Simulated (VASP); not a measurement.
InAs:

```
CELL_PARAMETERS angstrom
4.17087 0.00000 0.00000
-2.08544 3.61208 0.00000
0.00000 0.00000 9.13435
ATOMIC_POSITIONS crystal
In 0.00000 0.50000 0.16667
In 0.50000 0.50000 0.83333
In 0.50000 0.00000 0.50000
As 0.50000 0.50000 0.33333
As 0.50000 0.00000 0.00000
As 0.00000 0.50000 0.66667
```

The cell was generated, and may not be a known phase.

```yaml
Program: VASP 6.6.1
Task: relaxation of cell and atoms
Functional: PBE
Potentials_or_basis: VASP PAW PBE potentials, release 64 (In_d, As)
Cutoff: 600 eV
k_mesh: 6 × 6 × 2
Occupations: gaussian, width 0.1 eV
Spin: no spin polarisation
```

At the start: pressure 11.1 GPa; volume 22.94 Å³/atom.

Where does the relaxation end?

Over 5 steps the energy falls by 109.6 meV/atom and the volume is 26.54 Å³/atom (+15.7 %); space group P6_222 (No. 180, to 0.1 Å) before and after.

Step by step:
| step | energy change (eV) | largest force (eV/Å) | pressure (GPa) | volume (Å³) |
| --- | --- | --- | --- | --- |
| 1 | 0.0000 | 0.0000 | 11.12 | 137.61 |
| 2 | -0.5181 | 0.0000 | -3.32 | 171.80 |
| 3 | -0.6573 | 0.0000 | 0.02 | 159.26 |
| 4 | -0.6572 | 0.0000 | -0.13 | 159.71 |
| 5 | -0.6579 | 0.0000 | 0.02 | 159.26 |

Final structure:
```xyz
6
Lattice="4.3657 0.0000 0.0000 -2.1829 3.7808 0.0000 0.0000 0.0000 9.6483" Properties=species:S:1:pos:R:3 pbc="T T T"
In   -1.0914    1.8904    1.6080
In    1.0914    1.8904    8.0402
In    2.1829    0.0000    4.8241
As    1.0914    1.8904    3.2161
As    2.1829    0.0000    0.0000
As   -1.0914    1.8904    6.4322
```

Caveat: the volume moved by over 15 % at a fixed basis, so the end points are rough.

The PBE cell relaxation behind this (6 atoms in its input) needed 4.8 min on one MPI rank of Intel Xeon Platinum 8488C (Sapphire Rapids). Command: `mpirun -np 1 vasp_std > vasp.out`. The host was shared with other jobs, which can slow a run.
